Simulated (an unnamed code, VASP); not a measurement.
## AlRu in VASP and in the unnamed code

```
Al Ru
1.0
    -3.00408    0.00000   -3.00408
     0.00000   -3.00408   -3.00408
    -3.00408   -3.00408    0.00000
Al Ru
2 2
Direct
  0.50000 0.50000 0.50000
  0.00000 0.00000 0.00000
  0.28745 0.21255 0.28745
  0.71255 0.78745 0.71255
```

Change from the starting cell: mode 4 (180.9 1/cm) frozen in, largest displacement +0.225 Å.

Alike in both runs: task single point; functional PBE; k mesh 18 × 18 × 18; occupations gaussian, width 0.15 eV; no spin polarisation.

|  | VASP | unnamed code |
| --- | --- | --- |
| version | VASP 6.6.1 | unnamed code |
| potentials or method | VASP PAW PBE potentials, release 64 (Al, Ru_pv) | scalar-relativistic, plane waves, PAW |
| plane-wave cutoff (eV) | 520 | 420 |
| valence electrons in the cell | 34 | 38 |

|  | VASP | unnamed code | unnamed code less VASP |
| --- | --- | --- | --- |
| gap on the k mesh at the Fermi level (eV) | none | none | - |
| pressure (GPa) | 8.2 | 8.2 | -0.03 |
| traceless stress, the component that is largest in VASP (GPa) | 5.86 | 5.87 | +0.003 |
| rms of the force components (eV/Å) | 1.471 | 1.466 | -0.0054 |

Atom by atom the forces differ by 0.005 eV/Å (rms over components). A gap of «none» marks a metal or a gap that the smearing closes. VASP's potentials hold 34 valence electrons a cell and the unnamed code's 38, so a difference there can come from the potentials and not from the codes.

Run times:

- unnamed code: 25 s of wall time on 2 threads of an Intel Xeon at 2.5 GHz (Skylake/Cascade Lake), started by `dft run input.yaml --threads 2 --pin off --max-ram 5120MiB --backend cpu --events-out ev --progress --plain --runs-dir out`.

Each run was timed once on a host shared with other jobs, which can slow it. A time includes anything else that the run computed. The unnamed code was a development build.
